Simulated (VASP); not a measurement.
# ZrS (zincblende type) (F-43m) in VASP: further runs

The runs below take ZrS (zincblende type) through single point, with PBE, PBE+U.

Everything below comes from runs of VASP 6.6.1. Logs are shortened: lines on timing, memory, paths and dates and some standing lists are left out, and cuts for length are marked.

## 1. The cell of the first run

Symmetry: F-43m, No. 216, cubic system. The conventional cell has a = 4.235 Å, b = 4.235 Å, c = 4.235 Å, α = 90.00°, β = 90.00°, γ = 90.00°. Within 2.4 Å of Zr (site symmetry -43m) lie 4 S at 1.83 Å. Within 2.4 Å of S (site symmetry -43m) lie 4 Zr at 1.83 Å.

## 2. Single point, PBE (volume scaled by 0.4)

INCAR

```
SYSTEM = ZrS
ALGO = Normal
EDIFF = 1E-7
ENCUT = 520
GGA = PE
ISIF = 2
ISMEAR = -1
LASPH = .TRUE.
LCHARG = .TRUE.
LELF = .TRUE.
LREAL = .FALSE.
LVHAR = .TRUE.
LWAVE = .FALSE.
NBANDS = 16
NELM = 80
PREC = Accurate
SIGMA = 0.05
```

KPOINTS

```
k-points
0
G
  13 13 13
  0 0 0
```

POSCAR

```
ZrS
1.0
    0.0000000000      2.1174094804      2.1174094804
    2.1174094804      0.0000000000      2.1174094804
    2.1174094804      2.1174094804      0.0000000000
Zr S
1 1
Direct
    0.0000000000      0.0000000000      0.0000000000
    0.2500000000      0.2500000000      0.2500000000
```

Potentials or basis: VASP PAW PBE potentials, release 64 (Zr_sv, S).

Command:

```bash
$ cat potpaw_PBE.64/Zr_sv/POTCAR potpaw_PBE.64/S/POTCAR > POTCAR
$ mpirun -np 1 vasp_std > vasp.out
```

OUTCAR:

```text
SYSTEM = ZrS
   EDIFF = 1E-7
   ENCUT = 520
   GGA = PE
   ISIF = 2
   ISMEAR = -1
   LASPH = .TRUE.
   LREAL = .FALSE.
   NELM = 80
   PREC = Accurate

 ion  position               nearest neighbor table
   1  0.000  0.000  0.000-   2 1.83   2 1.83   2 1.83   2 1.83
   2  0.250  0.250  0.250-   1 1.83   1 1.83   1 1.83   1 1.83

  LATTYP: Found a face centered cubic cell.
 ALAT       =     4.2348189608

  Lattice vectors:

 A1 = (   0.0000000000,   2.1174094804,   2.1174094804)
 A2 = (   2.1174094804,   0.0000000000,   2.1174094804)
 A3 = (   2.1174094804,   2.1174094804,   0.0000000000)

Analysis of symmetry for initial positions (statically):
=====================================================================
 Subroutine PRICEL returns:
 Original cell was already a primitive cell.

 Routine SETGRP: Setting up the symmetry group for a
 face centered cubic supercell.

 Subroutine GETGRP returns: Found 24 space group operations
 (whereof 24 operations were pure point group operations)
 out of a pool of 48 trial point group operations.

The static configuration has the point symmetry T_d .

Analysis of symmetry for dynamics (positions and initial velocities):
=====================================================================
 Subroutine PRICEL returns:
 Original cell was already a primitive cell.

 Routine SETGRP: Setting up the symmetry group for a
 face centered cubic supercell.

 Subroutine GETGRP returns: Found 24 space group operations
 (whereof 24 operations were pure point group operations)
 out of a pool of 48 trial point group operations.

The dynamic configuration has the point symmetry T_d .

 Subroutine INISYM returns: Found 24 space group operations
 (whereof 24 operations are pure point group operations),
 and found     1 'primitive' translations

----------------------------------------------------------------------------------------

                                     Primitive cell

  volume of cell :      18.9865

  direct lattice vectors                    reciprocal lattice vectors
     0.000000000  2.117409480  2.117409480    -0.236137603  0.236137603  0.236137603
     2.117409480  0.000000000  2.117409480     0.236137603 -0.236137603  0.236137603
     2.117409480  2.117409480  0.000000000     0.236137603  0.236137603 -0.236137603

  length of vectors
     2.994469204  2.994469204  2.994469204     0.409002327  0.409002327  0.409002327

  position of ions in fractional coordinates (direct lattice)
     0.000000000  0.000000000  0.000000000
     0.250000000  0.250000000  0.250000000

  ion indices of the primitive-cell ions
   primitive index   ion index
                 1           1
                 2           2

----------------------------------------------------------------------------------------

 KPOINTS: k-points

Automatic generation of k-mesh.
 Grid dimensions read from file:
 generate k-points for:   13   13   13

 Generating k-lattice:

  Cartesian coordinates                     Fractional coordinates (reciprocal lattice)
    -0.018164431  0.018164431  0.018164431     0.076923077  0.000000000  0.000000000
     0.018164431 -0.018164431  0.018164431     0.000000000  0.076923077  0.000000000
     0.018164431  0.018164431 -0.018164431     0.000000000  0.000000000  0.076923077

  Length of vectors
     0.031461717  0.031461717  0.031461717

  Shift w.r.t. Gamma in fractional coordinates (k-lattice)
     0.000000000  0.000000000  0.000000000

 Subroutine IBZKPT returns following result:
 ===========================================

 Found     84 irreducible k-points:

 Following reciprocal coordinates:
            Coordinates               Weight
  0.000000  0.000000  0.000000      1.000000
  0.076923  0.000000  0.000000      8.000000
  0.153846  0.000000  0.000000      8.000000
  0.230769  0.000000  0.000000      8.000000
  0.307692  0.000000  0.000000      8.000000
  0.384615  0.000000  0.000000      8.000000
[... 16 lines left out ...]
  0.384615  0.153846  0.000000     24.000000
  0.461538  0.153846  0.000000     24.000000
 [... further k-points ...]
   k-points           NKPTS =     84   k-points in BZ     NKDIM =     84   number of bands    NBANDS=     16
   number of dos      NEDOS =    301   number of ions     NIONS =      2
   total plane-waves  NPLWV =  13824
   dimension x,y,z NGX =    24 NGY =   24 NGZ =   24
   dimension x,y,z NGXF=    48 NGYF=   48 NGZF=   48
   ions per type =               1   1
   NGX,Y,Z   is equivalent  to a cutoff of  13.32, 13.32, 13.32 a.u.
   NGXF,Y,Z  is equivalent  to a cutoff of  26.65, 26.65, 26.65 a.u.
 SYSTEM =  ZrS
   PREC   = accura    normal or accurate (medium, high low for compatibility)
   ISTART =      0    job   : 0-new  1-cont  2-samecut
   ICHARG =      2    charge: 1-file 2-atom 10-const
   ISPIN  =      1    spin polarized calculation?
   LNONCOLLINEAR =      F non collinear calculations
   LSORBIT =      F    spin-orbit coupling
   LASPH  =      T    aspherical Exc in radial PAW
   ENCUT  =  520.0 eV  38.22 Ry    6.18 a.u.   5.57  5.57  5.57*2*pi/ulx,y,z
   NELM   =     80;   NELMIN=  2; NELMDL= -5     # of ELM steps
   EDIFF  = 0.1E-06   stopping-criterion for ELM
   LREAL  =      F    real-space projection
   EDIFFG = 0.1E-05   stopping-criterion for IOM
   NSW    =      0    number of steps for IOM
   IBRION =     -1    ionic relax: 0-MD 1-quasi-New 2-CG
   NFREE  =      0    steps in history (QN), initial steepest desc. (CG)
   ISIF   =      2    stress and relaxation
   ISYM   =      2    0-nonsym 1-usesym 2-fastsym
   POTIM  = 0.5000    time-step for ionic-motion
   TEBEG  =    0.0;   TEEND  =   0.0 temperature during run
   PSTRESS=    0.0 pullay stress
   NELECT =      18.0000    total number of electrons
   NUPDOWN=      -1.0000    fix difference up-down
   EMIN   =  10.00;   EMAX   =-10.00  energy-range for DOS
[... 5 lines left out ...]
     AMIX     =   0.40;   BMIX     =  1.00
     AMIX_MAG =   1.60;   BMIX_MAG =  1.00
  volume/ion in A,a.u.               =       9.49        64.06
  Fermi-wavevector in a.u.,A,eV,Ry     =   1.608240  3.039133 35.190589  2.586435
  Thomas-Fermi vector in A             =   2.704141
   LORBIT       =      0    0 simple, 1 ext, 2 COOP (PROOUT), +10 PAW based schemes
   GGA     = PE    functional components
   LHFCALC =     F    Hartree Fock is set to
   AEXX    =    0.0000 exact exchange contribution
   IVDW    =     0    specifies the selected vdW correction
   LEPSILON=     F    determine dielectric tensor
   LRPA    =     F    only Hartree local field effects (RPA)
 non-spin polarized calculation
  energy-cutoff  :      520.00
  volume of cell :       18.99
 maximum number of plane-waves:       532
   NGX = 11   NGY = 11   NGZ = 11

 number of electron      17.9999999 magnetization

 Free energy of the ion-electron system (eV)
  ---------------------------------------------------
  ext. energy  EPLUGINS =         0.00000000
  ---------------------------------------------------
  free energy    TOTEN  =         5.34183397 eV

  energy without entropy =        5.34631420  energy(sigma->0) =        5.34407409

 E-fermi :  19.1931     XC(G=0): -14.4295

 val. band max:       19.1862349964   @ k =  -0.2308   0.0769   0.0000
 cond. band min:      19.2295413143   @ k =   0.2308   0.1538   0.0769
 fundamental gap:      0.0433063179
 Fermi energy:        19.1931293165

 k-point     1 :       0.0000    0.0000    0.0000
  band No.  band energies     occupation
      1     -29.5873      2.00000
      2      -7.3988      2.00000
      3      -7.3988      2.00000
      4      -7.3988      2.00000
      5       3.7010      2.00000
      6      10.8346      2.00000
[... 8 lines left out ...]
     15      36.0941      0.00000
     16      42.2125      0.00000

 k-point     2 :       0.0769    0.0000    0.0000
  band No.  band energies     occupation
      1     -29.5570      2.00000
      2      -7.6530      2.00000
      3      -7.4253      2.00000
      4      -7.4253      2.00000
      5       3.9785      2.00000
      6      10.8131      2.00000
[... 8 lines left out ...]
     15      36.5493      0.00000
     16      39.7840      0.00000

 k-point     3 :       0.1538    0.0000    0.0000
  band No.  band energies     occupation
      1     -29.4718      2.00000
      2      -8.3009      2.00000
      3      -7.4978      2.00000
      4      -7.4978      2.00000
      5       4.6295      2.00000
      6      10.8884      2.00000
[... 8 lines left out ...]
     15      35.6887      0.00000
     16      37.7190      0.00000

 k-point     4 :       0.2308    0.0000    0.0000
  band No.  band energies     occupation
      1     -29.3487      2.00000
      2      -9.1116      2.00000
      3      -7.5973      2.00000
      4      -7.5973      2.00000
      5       5.2546      2.00000
      6      11.3714      2.00000
[... 8 lines left out ...]
     15      33.0271      0.00000
     16      35.3028      0.00000

 k-point     5 :       0.3077    0.0000    0.0000
  band No.  band energies     occupation
      1     -29.2138      2.00000
      2      -9.8811      2.00000
      3      -7.6997      2.00000
      4      -7.6997      2.00000
      5       5.5775      2.00000
      6      11.8565      2.00000
[... 8 lines left out ...]
     15      31.6540      0.00000
     16      35.2592      0.00000

 k-point     6 :       0.3846    0.0000    0.0000
  band No.  band energies     occupation
      1     -29.0985      2.00000
      2     -10.4683      2.00000
      3      -7.7824      2.00000
      4      -7.7824      2.00000
      5       5.6501      2.00000
      6      11.9492      2.00000
[... 8 lines left out ...]
     15      33.5386      0.00000
     16      37.2188      0.00000
[... 267 lines left out ...]
 k-point    21 :       0.2308    0.1538    0.0000
  band No.  band energies     occupation
      1     -29.3410      2.00000
      2      -8.8534      2.00000
      3      -7.7934      2.00000
      4      -7.7776      2.00000
      5       5.5576      2.00000
      6       9.9918      2.00000
[... 8 lines left out ...]
     15      34.2931      0.00000
     16      34.6270      0.00000

 k-point    22 :       0.3077    0.1538    0.0000
  band No.  band energies     occupation
      1     -29.2221      2.00000
      2      -9.5047      2.00000
      3      -7.9141      2.00000
      4      -7.9056      2.00000
      5       6.0427      2.00000
      6      10.2668      2.00000
[... 8 lines left out ...]
     15      33.5013      0.00000
     16      33.6032      0.00000

 k-point    23 :       0.3846    0.1538    0.0000
  band No.  band energies     occupation
      1     -29.1027      2.00000
      2     -10.0912      2.00000
      3      -8.0817      2.00000
      4      -7.9816      2.00000
      5       6.2884      2.00000
      6      10.8760      2.00000
[... 8 lines left out ...]
     15      33.1370      0.00000
     16      34.4677      0.00000

 k-point    24 :       0.4615    0.1538    0.0000
  band No.  band energies     occupation
      1     -29.0114      2.00000
      2     -10.5002      2.00000
      3      -8.2443      2.00000
      4      -8.0063      2.00000
      5       6.3641      2.00000
      6      11.3637      2.00000
[... 8 lines left out ...]
     15      34.4434      0.00000
     16      36.0986      0.00000

 [... further k-points ...]

------------------------ aborting loop because EDIFF is reached ----------------------------------------

  FORCE on cell =-STRESS in cart. coord.  units (eV):
  Direction    XX          YY          ZZ          XY          YZ          ZX
  --------------------------------------------------------------------------------------
  -------------------------------------------------------------------------------------
  Total       53.5730439     53.5730439     53.5730439      0.0000000      0.0000000      0.0000000
  in kB     4520.7693490   4520.7693490   4520.7693490      0.0000000      0.0000000      0.0000000
  external PRESSURE =    4520.7693490 kB  Pullay stress =       0.0000000 kB

 VOLUME and BASIS-vectors are now :
 -----------------------------------------------------------------------------
  energy-cutoff  :      520.00
  volume of cell :       18.99
      direct lattice vectors                 reciprocal lattice vectors
     0.000000000  2.117409480  2.117409480    -0.236137603  0.236137603  0.236137603
     2.117409480  0.000000000  2.117409480     0.236137603 -0.236137603  0.236137603
     2.117409480  2.117409480  0.000000000     0.236137603  0.236137603 -0.236137603

 POSITION                                       TOTAL-FORCE (eV/Angst)
 -----------------------------------------------------------------------------------
      0.00000      0.00000      0.00000         0.000000      0.000000      0.000000
      1.05870      1.05870      1.05870        -0.000000     -0.000000     -0.000000
 -----------------------------------------------------------------------------------
    total drift:                                0.000000      0.000000      0.000000

  FREE ENERGIE OF THE ION-ELECTRON SYSTEM (eV)
  ---------------------------------------------------
  free  energy   TOTEN  =         5.3418339717 eV

  energy  without entropy=        5.3463142019  energy(sigma->0) =        5.34407409
```

Wall time 25 s (1 thread of Intel Xeon Platinum 8488C (Sapphire Rapids), shared host); peak memory 0.15 GiB.

Results:

```yaml
Free_energy: 5.3418 eV
Pressure: 452.1 GPa
Band_gap_on_the_k_mesh: zero (band 9 reaches 21.19 eV, above the bottom of band 10 at 18.26 eV)
```

Levels at points of the mesh, in eV from the Fermi level:
```
           k point  band 6  band 7  band 8  band 9  band 10  band 11  band 12  band 13
(0.00, 0.00, 0.00)   -8.36   -8.36   -8.36   -0.41    -0.41     3.60     7.63     7.63
```

## 3. Single point, PBE+U

INCAR

```
PREC = Accurate
ENCUT = 520
EDIFF = 1E-6
ISMEAR = -1
SIGMA = 0.05
LREAL = F
LASPH = T
NELM = 150
ALGO = Normal
ISIF = 2
LWAVE = F
LCHARG = T
LMAXMIX = 4
LDAU = T
LDAUTYPE = 2
LDAUL = 2 -1
LDAUU = 5 0
LDAUJ = 0 0
LDAUPRINT = 1
GGA = PE
LELF = T
LVHAR = T
NBANDS = 16
```

KPOINTS

```
regular mesh
0
Gamma
  16 16 16
```

POSCAR is that of step 2.

Potentials or basis: VASP PAW PBE potentials, release 64 (Zr_sv, S).

Command:

```bash
$ cat potpaw_PBE.64/Zr_sv/POTCAR potpaw_PBE.64/S/POTCAR > POTCAR
$ mpirun -np 1 vasp_std > vasp.out
```

Run time: 34 s. Hardware: 1 thread of Intel Xeon Platinum 8488C (Sapphire Rapids), shared host; peak memory 0.17 GiB.

Results (log left out):

| Item | Value |
| --- | --- |
| Free energy | 11.3368 eV |
| Pressure | 467.4 GPa |
| Band gap on the k mesh | zero (band 9 reaches 21.92 eV, above the bottom of band 10 at 18.65 eV) |

Levels at points of the mesh, in eV from the Fermi level:
```
           k point  band 6  band 7  band 8  band 9  band 10  band 11  band 12  band 13
(0.00, 0.00, 0.00)   -8.62   -8.62   -8.62    0.03     0.03     3.35     7.37     7.37
(0.50, 0.00, 0.00)   -7.30   -7.30   -4.47    2.46     2.46     3.52     4.93     5.22
(0.50, 0.50, 0.00)  -10.64   -1.73   -1.73   -1.14     3.27     3.27     5.25     5.52
```

Eigenvalues of the final occupation matrices:
```tsv
site	spin	trace	eigenvalues
site 1 d	1	2.15	0.32 0.32 0.51 0.51 0.51
site 1 d	2	2.15	0.32 0.32 0.51 0.51 0.51
```

Caveat: U without spin polarisation on a metal has little footing.
